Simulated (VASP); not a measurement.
# ScSb3S (R3) in VASP: further runs

ScSb3S is run at these levels: PBE; tasks: single point, relaxation of cell and atoms.

Program: VASP 6.6.1. These are calculated values, not measurements. Logs are shortened: lines on timing, memory, paths and dates and some standing lists are left out, and cuts for length are marked.

## (1) The cell of the first run

It takes space group R3 (No. 146, trigonal). The conventional cell has a = 7.372 Å, b = 7.372 Å, c = 9.676 Å, α = 90.00°, β = 90.00°, γ = 120.00°. Within 3.8 Å of Sc (site symmetry 3) lie 6 Sb at 2.91 to 2.93 Å. Within 3.4 Å of Sb (site symmetry 1) lie 1 S at 2.56 Å and 2 Sc at 2.91 to 2.93 Å and 2 Sb at 3.24 Å. S (site symmetry 3) has 3 Sb at 2.56 Å within 3.4 Å.

The cell was generated, and may not be a known phase.

## (2) Single point, PBE

Contents of INCAR:

```
PREC     = Accurate       # precision mode
ENCUT    = 520            # plane-wave cutoff, eV
EDIFF    = 1E-6           # SCF threshold, eV
ISMEAR   = 0              # smearing method
SIGMA    = 0.1            # smearing width, eV
LREAL    = F              # projectors in reciprocal space
LASPH    = T              # aspherical terms in the spheres
NELM     = 80             # most SCF steps
ALGO     = Normal         # electronic algorithm
ISIF     = 2              # what is computed and relaxed
LWAVE    = F              # write WAVECAR
LCHARG   = T              # write CHGCAR
GGA      = PE             # functional
LELF     = T              # ELF
LVHAR    = T            
NBANDS   = 24             # bands
```

Contents of KPOINTS:

```
Automatic mesh
0
Gamma
  6 6 6
```

Contents of POSCAR:

```
ScSb3S
1.0
    3.6859686640      2.1280950003      3.2254552983
   -3.6859686640      2.1280950003      3.2254552983
    0.0000000000     -4.2561900007      3.2254552983
Sc Sb S
1 3 1
Direct
    0.9718240419      0.9718240419      0.9718240419
    0.4661986185      0.8435740169      0.1587433110
    0.1587433110      0.4661986185      0.8435740169
    0.8435740169      0.1587433110      0.4661986185
    0.5285600017      0.5285600017      0.5285600017
```

Potentials or basis: VASP PAW PBE potentials, release 64 (Sc_sv, Sb, S).

Run with:

```sh
$ cat potpaw_PBE.64/Sc_sv/POTCAR potpaw_PBE.64/Sb/POTCAR potpaw_PBE.64/S/POTCAR > POTCAR
$ mpirun -np 1 vasp_std > vasp.out
```

OUTCAR:

```text
PREC = Accurate
   ENCUT = 520
   EDIFF = 1E-6
   ISMEAR = 0
   LREAL = F
   LASPH = T
   NELM = 80
   ISIF = 2
   GGA = PE

 ion  position               nearest neighbor table
   1  0.972  0.972  0.972-   3 2.91   4 2.91   2 2.91   2 2.93   4 2.93   3 2.93
   2  0.466  0.844  0.159-   5 2.56   1 2.91   1 2.93   4 3.24   3 3.24
   3  0.159  0.466  0.844-   5 2.56   1 2.91   1 2.93   2 3.24   4 3.24
   4  0.844  0.159  0.466-   5 2.56   1 2.91   1 2.93   2 3.24   3 3.24
   5  0.529  0.529  0.529-   3 2.56   2 2.56   4 2.56

  LATTYP: Found a trigonal (rhomboedric) cell.
 ALAT       =     5.3402916778
 COS(alpha) =     0.0471965588

  Lattice vectors:

 A1 = (   3.6859686640,   2.1280950003,   3.2254552983)
 A2 = (  -3.6859686640,   2.1280950003,   3.2254552983)
 A3 = (   0.0000000000,  -4.2561900007,   3.2254552983)

Analysis of symmetry for initial positions (statically):
=====================================================================
 Subroutine PRICEL returns:
 Original cell was already a primitive cell.

 Routine SETGRP: Setting up the symmetry group for a
 trigonal (rhombohedral) supercell.

 Subroutine GETGRP returns: Found  3 space group operations
 (whereof  3 operations were pure point group operations)
 out of a pool of 12 trial point group operations.

The static configuration has the point symmetry C_3 .

Analysis of symmetry for dynamics (positions and initial velocities):
=====================================================================
 Subroutine PRICEL returns:
 Original cell was already a primitive cell.

 Routine SETGRP: Setting up the symmetry group for a
 trigonal (rhombohedral) supercell.

 Subroutine GETGRP returns: Found  3 space group operations
 (whereof  3 operations were pure point group operations)
 out of a pool of 12 trial point group operations.

The dynamic configuration has the point symmetry C_3 .

 Subroutine INISYM returns: Found  3 space group operations
 (whereof  3 operations are pure point group operations),
 and found     1 'primitive' translations

----------------------------------------------------------------------------------------

                                     Primitive cell

  volume of cell :     151.8046

  direct lattice vectors                    reciprocal lattice vectors
     3.685968664  2.128095000  3.225455298     0.135649553  0.078317306  0.103344583
    -3.685968664  2.128095000  3.225455298    -0.135649553  0.078317306  0.103344583
     0.000000000 -4.256190001  3.225455298     0.000000000 -0.156634611  0.103344583

  length of vectors
     5.340291678  5.340291678  5.340291678     0.187655281  0.187655281  0.187655281

  position of ions in fractional coordinates (direct lattice)
     0.971824042  0.971824042  0.971824042
     0.466198619  0.843574017  0.158743311
     0.158743311  0.466198619  0.843574017
     0.843574017  0.158743311  0.466198619
     0.528560002  0.528560002  0.528560002

  ion indices of the primitive-cell ions
   primitive index   ion index
                 1           1
                 2           2
                 3           3
                 4           4
                 5           5

----------------------------------------------------------------------------------------

 KPOINTS: Automatic mesh

Automatic generation of k-mesh.
 Grid dimensions read from file:
 generate k-points for:    6    6    6

 Generating k-lattice:

  Cartesian coordinates                     Fractional coordinates (reciprocal lattice)
     0.022608259  0.013052884  0.017224097     0.166666667  0.000000000  0.000000000
    -0.022608259  0.013052884  0.017224097     0.000000000  0.166666667  0.000000000
     0.000000000 -0.026105769  0.017224097    -0.000000000 -0.000000000  0.166666667

  Length of vectors
     0.031275880  0.031275880  0.031275880

  Shift w.r.t. Gamma in fractional coordinates (k-lattice)
     0.000000000  0.000000000  0.000000000

 Subroutine IBZKPT returns following result:
 ===========================================

 Found     40 irreducible k-points:

[... 53 lines left out ...]
  band No.  band energies     occupation
      1     -44.8575      2.00000
      2     -23.5498      2.00000
      3     -23.5485      2.00000
      4     -23.4443      2.00000
      5      -8.8573      2.00000
      6      -5.2165      2.00000
[... 16 lines left out ...]
     23       7.9544      0.00000
     24       8.3951      0.00000

 k-point     5 :       0.1667    0.1667   -0.0000
  band No.  band energies     occupation
      1     -44.8575      2.00000
      2     -23.5490      2.00000
      3     -23.5486      2.00000
      4     -23.4440      2.00000
      5      -8.9299      2.00000
      6      -4.7136      2.00000
[... 16 lines left out ...]
     23       7.5973      0.00000
     24       8.4662      0.00000

 k-point     6 :       0.3333    0.1667   -0.0000
  band No.  band energies     occupation
      1     -44.8575      2.00000
      2     -23.5496      2.00000
      3     -23.5487      2.00000
      4     -23.4443      2.00000
      5      -8.8698      2.00000
      6      -5.0048      2.00000
[... 16 lines left out ...]
     23       7.6725      0.00000
     24       8.4125      0.00000
[... 379 lines left out ...]
 k-point    21 :      -0.3333    0.1667    0.1667
  band No.  band energies     occupation
      1     -44.8575      2.00000
      2     -23.5497      2.00000
      3     -23.5490      2.00000
      4     -23.4445      2.00000
      5      -8.8407      2.00000
      6      -5.1147      2.00000
[... 16 lines left out ...]
     23       8.0608      0.00000
     24       8.7545      0.00000

 k-point    22 :      -0.1667    0.1667    0.1667
  band No.  band energies     occupation
      1     -44.8575      2.00000
      2     -23.5490      2.00000
      3     -23.5489      2.00000
      4     -23.4441      2.00000
      5      -8.8981      2.00000
      6      -4.9119      2.00000
[... 16 lines left out ...]
     23       7.9110      0.00000
     24       8.6603      0.00000

 k-point    23 :       0.3333    0.3333    0.1667
  band No.  band energies     occupation
      1     -44.8575      2.00000
      2     -23.5500      2.00000
      3     -23.5494      2.00000
      4     -23.4448      2.00000
      5      -8.8014      2.00000
      6      -5.0482      2.00000
[... 16 lines left out ...]
     23       8.0664      0.00000
     24       8.3631      0.00000

 k-point    24 :       0.5000    0.3333    0.1667
  band No.  band energies     occupation
      1     -44.8575      2.00000
      2     -23.5503      2.00000
      3     -23.5495      2.00000
      4     -23.4450      2.00000
      5      -8.7717      2.00000
      6      -5.1093      2.00000
[... 16 lines left out ...]
     23       8.0692      0.00000
     24       8.4636      0.00000

 [... further k-points ...]

------------------------ aborting loop because EDIFF is reached ----------------------------------------

  FORCE on cell =-STRESS in cart. coord.  units (eV):
  Direction    XX          YY          ZZ          XY          YZ          ZX
  --------------------------------------------------------------------------------------
  -------------------------------------------------------------------------------------
  Total        0.0240031      0.0240031      0.0033468     -0.0000002     -0.0000000      0.0000000
  in kB        0.2533333      0.2533333      0.0353231     -0.0000026     -0.0000000      0.0000000
  external PRESSURE =       0.1806632 kB  Pullay stress =       0.0000000 kB

 VOLUME and BASIS-vectors are now :
 -----------------------------------------------------------------------------
  energy-cutoff  :      520.00
  volume of cell :      151.80
      direct lattice vectors                 reciprocal lattice vectors
     3.685968664  2.128095000  3.225455298     0.135649553  0.078317306  0.103344583
    -3.685968664  2.128095000  3.225455298    -0.135649553  0.078317306  0.103344583
     0.000000000 -4.256190001  3.225455298     0.000000000 -0.156634611  0.103344583

 POSITION                                       TOTAL-FORCE (eV/Angst)
 -----------------------------------------------------------------------------------
      0.00000     -0.00000      9.40373         0.000000     -0.000000      0.003369
     -1.39099      2.11168      4.73663        -0.002449      0.000300     -0.001224
     -1.13327     -2.26048      4.73663         0.000965     -0.002271     -0.001224
      2.52426      0.14880      4.73663         0.001484      0.001971     -0.001224
      0.00000     -0.00000      5.11454         0.000000     -0.000000      0.000303
 -----------------------------------------------------------------------------------
    total drift:                                0.000000      0.000000      0.000475

  FREE ENERGIE OF THE ION-ELECTRON SYSTEM (eV)
  ---------------------------------------------------
  free  energy   TOTEN  =       -23.2615750227 eV

  energy  without entropy=      -23.2490397480  energy(sigma->0) =      -23.25530739
```

It took 1.8 min on 1 thread of Intel Xeon Platinum 8259CL at 2.50GHz (Skylake/Cascade Lake), shared host; peak memory 0.34 GiB.

What came out:

* Free energy: -23.2616 eV
* Pressure: 0.0 GPa
* Largest force: 0.003 eV/Å
* Band gap on the k mesh: zero (bands 16 and 17 overlap by 0.66 eV)

Forces on the atoms (eV/Å):
```
Sc   0.000  0.000  0.003
Sb  -0.002  0.000 -0.001
Sb   0.001 -0.002 -0.001
Sb   0.001  0.002 -0.001
S    0.000  0.000  0.000
```

Caveat: spin-orbit coupling is left out, which moves the levels of the heavy elements.

## (3) Relaxation of cell and atoms, PBE

This run uses another cell than the first one, of 23.42 Å³/atom.

Contents of INCAR:

```
  PREC = Accurate
  ENCUT = 600
  EDIFF = 1E-6
  ISMEAR = 0
  SIGMA = 0.1
  LREAL = F
  LASPH = T
  NELM = 60
  ALGO = Normal
  ISIF = 3
  LWAVE = F
  LCHARG = F
  GGA = PE
  IBRION = 2
  NSW = 90
  EDIFFG = -0.04
```

Contents of KPOINTS:

```
Automatic mesh
0
Gamma
  4 4 4
```

Contents of POSCAR:

```
ScSb3S
1.0
    3.4595980000      1.9973998400      2.8247499000
   -3.4595980000      1.9973998400      2.8247499000
    0.0000000000     -3.9947996800      2.8247499000
Sc Sb S
1 3 1
Direct
    0.0319000000      0.0319000000      0.0319000000
    0.5299999700      0.8895000200      0.0175000000
    0.0175000000      0.5299999700      0.8895000200
    0.8895000200      0.0175000000      0.5299999700
    0.5000000000      0.5000000000      0.5000000000
```

Potentials or basis: VASP PAW PBE potentials, release 64 (Sc_sv, Sb, S).

Run with:

```sh
$ cat potpaw_PBE.64/Sc_sv/POTCAR potpaw_PBE.64/Sb/POTCAR potpaw_PBE.64/S/POTCAR > POTCAR
$ mpirun -np 1 vasp_std > vasp.out
```

Run time: 19 min. Hardware: 1 thread of Intel Xeon Platinum 8259CL at 2.50GHz (Skylake/Cascade Lake), shared host; peak memory 0.27 GiB.

The run converged. Its results:

| Item | Value |
| --- | --- |
| Free energy | -23.2435 eV |
| Relaxed volume | 30.44 Å³/atom |
| Relaxed cell | a = 5.344 Å, b = 5.344 Å, c = 5.344 Å, α = 87.53°, β = 87.53°, γ = 87.53° |
| Space group after relaxing (to 0.1 Å) | R3 (No. 146) |
| Energy gained by relaxing | 701.0 meV/atom |
| Ionic steps | 35 |
| Pressure after relaxing | 0.0 GPa |
| Largest force after relaxing | 0.039 eV/Å |
| Band gap on the k mesh | zero (bands 16 and 17 overlap by 0.61 eV) |

Forces on the atoms (eV/Å):
```
Sc   0.000  0.000 -0.039
Sb  -0.021  0.001  0.008
Sb   0.010 -0.019  0.008
Sb   0.011  0.018  0.008
S    0.000  0.000  0.013
```

Stress tensor (GPa, compression positive):
```
-0.05  0.00  0.00
 0.00 -0.05  0.00
 0.00  0.00  0.08
```

The path:
```
step  energy change (eV)  largest force (eV/Å)  pressure (GPa)  volume (Å³)
   1              0.0000                1.3123           19.40       117.12
   2             -1.4467                0.9449           -4.75       172.06
   3             -1.7622                1.0808           -0.46       151.31
   4             -1.9239                0.9198           -0.42       151.30
   5             -2.1596                1.6122            0.53       151.29
   6             -2.2529                1.4371            0.29       151.72
   7             -2.5050                1.1407           -0.38       152.99
   8             -2.8755                0.9502           -1.47       155.43
   9             -2.8632                0.7384           -2.90       159.89
  10             -3.0009                0.8175           -2.33       157.69
  11             -3.1374                0.7466           -0.47       150.45
  12             -3.1537                0.6846            0.62       147.12
  13             -3.2212                0.5070            0.28       147.67
  14             -3.2936                0.3641           -0.12       148.83
  15             -3.3005                0.3961           -0.16       149.25
  16             -3.3385                0.3066            0.00       148.46
  17             -3.3755                0.2305            0.51       146.78
  18             -3.4056                0.2066           -0.32       149.47
  19             -3.4151                0.2197           -1.01       151.86
  20             -3.4304                0.2192           -0.81       151.45
  21             -3.4573                0.2912           -0.24       150.24
  22             -3.4426                0.4543            0.98       147.76
  23             -3.4622                0.3413            0.19       149.39
  24             -3.4740                0.2046            0.17       149.69
  25             -3.4855                0.1557            0.21       150.43
  26             -3.4912                0.1284           -0.11       151.62
  27             -3.4942                0.0935           -0.53       153.29
  28             -3.4983                0.0644           -0.37       152.94
  29             -3.5026                0.0448           -0.09       152.32
  30             -3.4981                0.1664            0.55       151.06
  31             -3.5031                0.0651            0.06       152.01
  32             -3.5042                0.0501            0.03       152.06
  33             -3.5049                0.0447            0.00       152.17
  34             -3.5049                0.0462            0.01       152.14
  35             -3.5052                0.0386           -0.01       152.20
```

Final structure:
```
CELL_PARAMETERS angstrom
3.69650 2.13417 3.21539
-3.69650 2.13418 3.21539
0.00000 -4.26835 3.21539
ATOMIC_POSITIONS crystal
Sc 0.00410 0.00410 0.00410
Sb 0.51025 0.80868 0.12524
Sb 0.12524 0.51025 0.80868
Sb 0.80868 0.12524 0.51025
S 0.52062 0.52062 0.52062
```

Levels at points of the mesh, in eV from the Fermi level:
```csv
k point,band 13,band 14,band 15,band 16,band 17,band 18,band 19,band 20
"(0.00, 0.00, 0.00)",-2.22,-1.07,-0.73,-0.73,0.42,0.93,0.93,1.58
"(0.50, 0.00, 0.00)",-1.88,-1.68,-1.15,-0.05,0.43,0.85,1.17,1.54
"(0.50, 0.50, 0.00)",-2.29,-1.92,-1.06,0.01,0.11,1.32,1.49,1.84
"(0.50, 0.50, 0.50)",-0.83,-0.76,-0.76,0.42,0.42,0.72,1.85,1.85
```

Caveat: the volume moved by over 15 % at a fixed basis, so the end points are rough; spin-orbit coupling is left out, which moves the levels of the heavy elements.

## (4) Relaxation of cell and atoms, PBE

Contents of INCAR:

```
SYSTEM = ScSb3S
  PREC = Accurate
  ENCUT = 600
  EDIFF = 1E-6
  ISMEAR = 0
  SIGMA = 0.1
  LREAL = .FALSE.
  LASPH = .TRUE.
  NELM = 80
  ALGO = Normal
  ISIF = 3
  LWAVE = .FALSE.
  LCHARG = .FALSE.
  GGA = PE
  IBRION = 2
  NSW = 100
  EDIFFG = -0.01
```

Contents of KPOINTS:

```
Automatic mesh
0
G
  6 6 6
  0 0 0
```

Contents of POSCAR:

```
ScSb3S
1.0
    3.7029692092      2.1379102697      3.1969293853
   -3.7029692092      2.1379102697      3.1969293853
    0.0000000000     -4.2758205395      3.1969293853
Sc Sb S
1 3 1
Direct
    0.9677933853      0.9677933853      0.9677933853
    0.4624590619      0.8454016566      0.1636312525
    0.1636312525      0.4624590619      0.8454016566
    0.8454016566      0.1636312525      0.4624590619
    0.5296146336      0.5296146336      0.5296146336
```

Run with:

```sh
$ cat potpaw_PBE.64/Sc_sv/POTCAR potpaw_PBE.64/Sb/POTCAR potpaw_PBE.64/S/POTCAR > POTCAR
$ mpirun -np 1 vasp_std > vasp.out
```

Run time: 14 min. Hardware: 1 thread of Intel Xeon Platinum 8259CL at 2.50GHz (Skylake/Cascade Lake), shared host; peak memory 0.45 GiB.

Results (log left out):

- Free energy: -23.2618 eV
- Relaxed volume: 30.31 Å³/atom
- Relaxed cell: a = 5.337 Å, b = 5.337 Å, c = 5.337 Å, α = 87.35°, β = 87.35°, γ = 87.35°
- Space group after relaxing (to 0.1 Å): R3 (No. 146)
- Energy gained by relaxing: 0.3 meV/atom
- Ionic steps: 9
- Pressure after relaxing: 0.0 GPa
- Largest force after relaxing: 0.009 eV/Å
- Band gap on the k mesh: zero (bands 16 and 17 overlap by 0.64 eV)

Forces on the atoms (eV/Å):
```
Sc   0.000  0.000 -0.006
Sb   0.006  0.007  0.001
Sb  -0.009  0.002  0.001
Sb   0.003 -0.009  0.001
S    0.000  0.000  0.003
```

The path:
```csv
step,energy change (eV),largest force (eV/Å),pressure (GPa),volume (Å³)
1,0.0000,0.0302,-0.04,151.85
2,-0.0004,0.0301,0.00,151.67
3,-0.0010,0.0313,0.16,151.13
4,-0.0012,0.0241,0.11,151.26
5,-0.0015,0.0116,0.00,151.55
6,-0.0015,0.0112,0.01,151.56
7,-0.0015,0.0109,-0.01,151.59
8,-0.0015,0.0112,-0.01,151.58
9,-0.0015,0.0093,-0.01,151.56
```

Final structure:
```
CELL_PARAMETERS angstrom
3.68583 2.12801 3.22057
-3.68583 2.12801 3.22057
0.00000 -4.25603 3.22057
ATOMIC_POSITIONS crystal
Sc 0.96846 0.96846 0.96846
Sb 0.46192 0.84616 0.16180
Sb 0.16180 0.46192 0.84616
Sb 0.84616 0.16180 0.46192
S 0.53057 0.53057 0.53057
```

Levels at points of the mesh, in eV from the Fermi level:
```
           k point  band 13  band 14  band 15  band 16  band 17  band 18  band 19  band 20
(0.00, 0.00, 0.00)    -2.34    -1.34    -0.54    -0.54     0.59     0.80     0.80     1.61
(0.50, 0.00, 0.00)    -1.98    -1.36    -1.03    -0.09     0.41     0.73     1.18     1.59
(0.50, 0.50, 0.00)    -2.21    -2.06    -1.16    -0.37     0.41     1.22     1.64     1.96
(0.50, 0.50, 0.50)    -0.70    -0.70    -0.66     0.43     0.43     0.75     2.12     2.12
```

Caveat: spin-orbit coupling is left out, which moves the levels of the heavy elements.

## (5) Summary

| task | cell | k mesh | cutoff (eV) | gap on the mesh (eV) | pressure (GPa) | relaxed volume (Å³/atom) | largest force (eV/Å) |
| --- | --- | --- | --- | --- | --- | --- | --- |
| single point | a = 5.340 Å, angles 87.3°, 5 atoms, atomic positions A | 6 × 6 × 6 | 520 | none | 0.0 | - | - |
| relaxation of cell and atoms | relaxed from a = 4.893 Å, 5 atoms, atomic positions B | 4 × 4 × 4 | 600 | none | 0.0 | 30.44 | 0.04 |
| relaxation of cell and atoms | relaxed from a = 5.339 Å, angles 87.8°, 5 atoms, atomic positions C | 6 × 6 × 6 | 600 | none | 0.0 | 30.31 | 0.01 |

Alike in all rows: level PBE; potentials or basis VASP PAW PBE potentials, release 64 (Sc_sv, Sb, S); no spin polarisation; smearing gaussian 0.1 eV.

Caveats: spin-orbit coupling is left out, which moves the levels of the heavy elements; the volume moved by over 15 % at a fixed basis, so the end points are rough (at least some runs).

Total energies depend on the potentials used, so only differences within one code and one set of settings carry meaning.
